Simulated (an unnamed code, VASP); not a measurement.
Two plane-wave programs on Ru

File INCAR:

```
ALGO = Fast
EDIFF = 1E-7
EDIFFG = -0.002
ENCUT = 600
IBRION = 2
ISIF = 3
ISMEAR = 0
LASPH = True
LCHARG = False
LREAL = False
LWAVE = False
NELM = 100
NSW = 100
PREC = Accurate
SIGMA = 0.1
```

KPOINTS

```
k-points
0
Gamma
  15 15 8
```

The input POSCAR:

```
Ru
1.0
    2.6729789960      0.0000000000      0.0000000000
   -1.3364894980      2.3148677143      0.0000000000
    0.0000000000      0.0000000000      4.2281491570
Ru
2
Direct
    0.3333333333      0.6666666667      0.2500000000
    0.6666666667      0.3333333333      0.7500000000
```

Input for the unnamed code:

```yaml
crystal:
  lattice:
    - [2.672978996, 0.0, 0.0]
    - [-1.336489498, 2.3148677143, 0.0]
    - [0.0, 0.0, 4.228149157]
  atoms:
    - { symbol: Ru, position: [0.3333333333, 0.6666666667, 0.25] }
    - { symbol: Ru, position: [0.6666666667, 0.3333333333, 0.75] }
basis:
  ecutwfc: 420
kpoints:
  mp_grid: { grid: [15, 15, 8] }
hamiltonian:
  xc: lda
  pseudopotentials: { kind: paw, paw: { folder: soft_1 } }
scf:
  occupations: { method: gaussian, width: 0.1 }
output:
  forces: true
  stress: true
  eigenvalues: true
  write_density: true
  write_potential: true
  elf: true
  volumetric_format: npy
relax:
  adjacent_minimum: "off"
  f_tol: 0.002
  max_steps: 80
  cell: { stress_tol: 0.02 }
```

Alike in both runs: task relaxation of cell and atoms; functional LDA; k mesh 15 × 15 × 8; occupations gaussian, width 0.1 eV; no spin polarisation.

|  | VASP | unnamed code |
| --- | --- | --- |
| version | VASP 6.6.1 | unnamed code |
| potentials or method | VASP PAW LDA potentials, release 64 (Ru_pv), cutoff 600 eV | scalar-relativistic, plane waves, PAW |
| valence electrons in the cell | 28 | 32 |

```tsv
	VASP	unnamed code	unnamed code less VASP
gap on the k mesh at the Fermi level, each at its own relaxed structure (eV)	none	none	-
relaxed volume (Å³/atom)	13.12	13.09	-0.032
relaxed cell length with the largest relative difference (Å)	4.230	4.226	-0.0036
```

LDA's correlation is that of Perdew and Zunger in VASP and of Perdew and Wang (1992) in the unnamed code. A gap of «none» marks a metal or a gap that the smearing closes. VASP's potentials hold 28 valence electrons a cell and the unnamed code's 32, so a difference there can come from the potentials and not from the codes.

How long it took:

- unnamed code: 4.8 s of wall time on 3 threads of an Intel Xeon at 2.3 GHz, started by `dft run input.yaml --threads 3 --pin off --max-ram 6144MiB --backend cpu --events-out ev --progress --plain --runs-dir out`.

Each run was timed once on a host shared with other jobs, which can slow it. The unnamed code's time covers its whole relaxation, of 4 steps. The unnamed code was a development build. These times show the scale of the cost.
